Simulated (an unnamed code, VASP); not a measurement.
## Two plane-wave programs on Ba

The input INCAR:

```
PREC     = Accurate       # precision mode
ENCUT    = 500            # plane-wave cutoff, eV
EDIFF    = 1E-6           # SCF threshold, eV
ISMEAR   = 0              # smearing method
SIGMA    = 0.1            # smearing width, eV
LREAL    = False          # projectors in reciprocal space
LASPH    = True           # aspherical terms in the spheres
NELM     = 120            # most SCF steps
ALGO     = Normal         # electronic algorithm
ISIF     = 2              # what is computed and relaxed
LWAVE    = False          # write WAVECAR
LCHARG   = False          # write CHGCAR
GGA      = PS             # functional
NBANDS   = 11             # bands
GGA_COMPAT= False
```

The input KPOINTS:

```
Automatic mesh
0
Gamma
  6 6 6
```

The input POSCAR:

```
Ba
1.0
    2.4090018818      1.3908378850      3.1108143281
   -2.4090018818      1.3908378850      3.1108143281
    0.0000000000     -2.7816757698      3.1108143281
Ba
1
Direct
    0.0000000000      0.0000000000      0.0000000000
```

Input for the unnamed code:

```yaml
crystal:
  lattice:
    - [2.4090018818, 1.390837885, 3.1108143281]
    - [-2.4090018818, 1.390837885, 3.1108143281]
    - [0.0, -2.7816757698, 3.1108143281]
  atoms:
    - { symbol: Ba, position: [0.0, 0.0, 0.0] }
basis:
  ecutwfc: 420
kpoints:
  mp_grid: { grid: [6, 6, 6] }
hamiltonian:
  xc: pbesol
scf:
  occupations: { method: gaussian, width: 0.1 }
  lower_state_search: "off"
output:
  forces: true
  stress: true
  eigenvalues: true
```

Alike in both runs: task single point; functional PBEsol; k mesh 6 × 6 × 6; occupations gaussian, width 0.1 eV; no spin polarisation.

|  | VASP | unnamed code |
| --- | --- | --- |
| version | VASP 6.6.1 | unnamed code |
| potentials or method | VASP PAW PBE potentials, release 64 (Ba_sv), cutoff 500 eV | scalar-relativistic, plane waves, PAW |
| valence electrons in the cell | 10 | 10 |

The unnamed code gave:

| Property | Result |
| --- | --- |
| gap on the k mesh at the Fermi level (eV) | none |
| pressure (GPa) | -0.4 |
| traceless stress, the component that is largest in VASP (GPa) | 1.70 |

Problem. Which values does VASP return?

Solution. gap on the k mesh at the Fermi level (eV): none; pressure (GPa): -0.3; traceless stress, the component that is largest in VASP (GPa): 1.71.

VASP's potentials were made for PBE, not for PBEsol. A gap of «none» marks a metal or a gap that the smearing closes.

Neither program's run includes spin-orbit coupling.
